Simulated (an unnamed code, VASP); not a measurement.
## One calculation of Pt, two programs

Contents of INCAR:

```
  PREC = Accurate
  ENCUT = 520
  EDIFF = 1E-6
  ISMEAR = 0
  SIGMA = 0.1
  LREAL = False
  LASPH = True
  NELM = 60
  ALGO = Normal
  ISIF = 2
  LWAVE = False
  LCHARG = False
  LDIPOL = True
  IDIPOL = 3
  DIPOL = 0.5 0.5 0.458
  GGA = PE
  IVDW = 12
  NBANDS = 72
```

The input KPOINTS:

```
regular mesh
0
Gamma
  4 4 1
```

POSCAR

```
Pt
1.0
    5.5557316927      0.0000000000      0.0000000000
   -2.7778658463      4.8114047825      0.0000000000
    0.0000000000      0.0000000000     22.5362359316
Pt
12
Direct
    0.3333333333      0.1666666667      0.3549838591
    0.3333333333      0.6666666667      0.3549838591
    0.8333333333      0.1666666667      0.3549838591
    0.8333333333      0.6666666667      0.3549838591
    0.6582218476      0.3433317433      0.4577899156
    0.6571555373      0.8434827780      0.4561295175
    0.1580797295      0.3444025239      0.4561643793
    0.1603449194      0.8412535570      0.4617826048
   -0.0223179013      0.5354301796      0.5647996454
   -0.0227463728      0.0253700444      0.5558083966
    0.4724083957      0.5303176529      0.5598557977
    0.4671001306      0.0248101965      0.5647177605
```

Input for the unnamed code:

```yaml
crystal:
  lattice:
    - [5.5557316927, 0.0, 0.0]
    - [-2.7778658463, 4.8114047825, 0.0]
    - [0.0, 0.0, 22.5362359316]
  atoms:
    - { symbol: Pt, position: [0.3333333333, 0.1666666667, 0.3549838591] }
    - { symbol: Pt, position: [0.3333333333, 0.6666666667, 0.3549838591] }
    - { symbol: Pt, position: [0.8333333333, 0.1666666667, 0.3549838591] }
    - { symbol: Pt, position: [0.8333333333, 0.6666666667, 0.3549838591] }
    - { symbol: Pt, position: [0.6582218476, 0.3433317433, 0.4577899156] }
    - { symbol: Pt, position: [0.6571555373, 0.843482778, 0.4561295175] }
    - { symbol: Pt, position: [0.1580797295, 0.3444025239, 0.4561643793] }
    - { symbol: Pt, position: [0.1603449194, 0.841253557, 0.4617826048] }
    - { symbol: Pt, position: [-0.0223179013, 0.5354301796, 0.5647996454] }
    - { symbol: Pt, position: [-0.0227463728, 0.0253700444, 0.5558083966] }
    - { symbol: Pt, position: [0.4724083957, 0.5303176529, 0.5598557977] }
    - { symbol: Pt, position: [0.4671001306, 0.0248101965, 0.5647177605] }
basis:
  ecutwfc: 420
kpoints:
  mp_grid: { grid: [4, 4, 1] }
hamiltonian:
  xc: pbe
  dispersion: d3bj
scf:
  occupations: { method: gaussian, width: 0.1 }
output:
  forces: true
  eigenvalues: true
  write_density: true
  volumetric_format: npy
efield:
  axis: 3
  dipole_correction: true
  ramp_width: 0.04
```

Alike in both runs: task single point; functional PBE; dispersion D3(BJ); k mesh 4 × 4 × 1; occupations gaussian, width 0.1 eV; no spin polarisation.

|  | VASP | unnamed code |
| --- | --- | --- |
| version | VASP 6.6.1 | unnamed code |
| potentials or method | VASP PAW PBE potentials, release 64 (Pt) | scalar-relativistic, plane waves, PAW |
| plane-wave cutoff (eV) | 520 | 420 |
| valence electrons in the cell | 120 | 216 |

The unnamed code gave:

| Item | Value |
| --- | --- |
| gap on the k mesh at the Fermi level (eV) | none |
| rms of the force components (eV/Å) | 0.280 |

Task: What did VASP give for the same quantities?

Result: gap on the k mesh at the Fermi level (eV): none; rms of the force components (eV/Å): 0.279.

Atom by atom the forces differ by 0.014 eV/Å (rms over components). A gap of «none» marks a metal or a gap that the smearing closes. VASP's potentials hold 120 valence electrons a cell and the unnamed code's 216, so a difference there can come from the potentials and not from the codes.

Spin-orbit coupling is off throughout.

Run times:

- unnamed code: 11 s of wall time on 4 threads of an Intel Xeon 6975P-C (Granite Rapids), started by `dft run input.yaml --threads 4 --pin off --max-ram 10240MiB --backend cpu --events-out ev --progress --plain --runs-dir out`.

Each run was timed once on a host shared with other jobs, which can slow it. A time includes anything else that the run computed. The unnamed code was a development build.
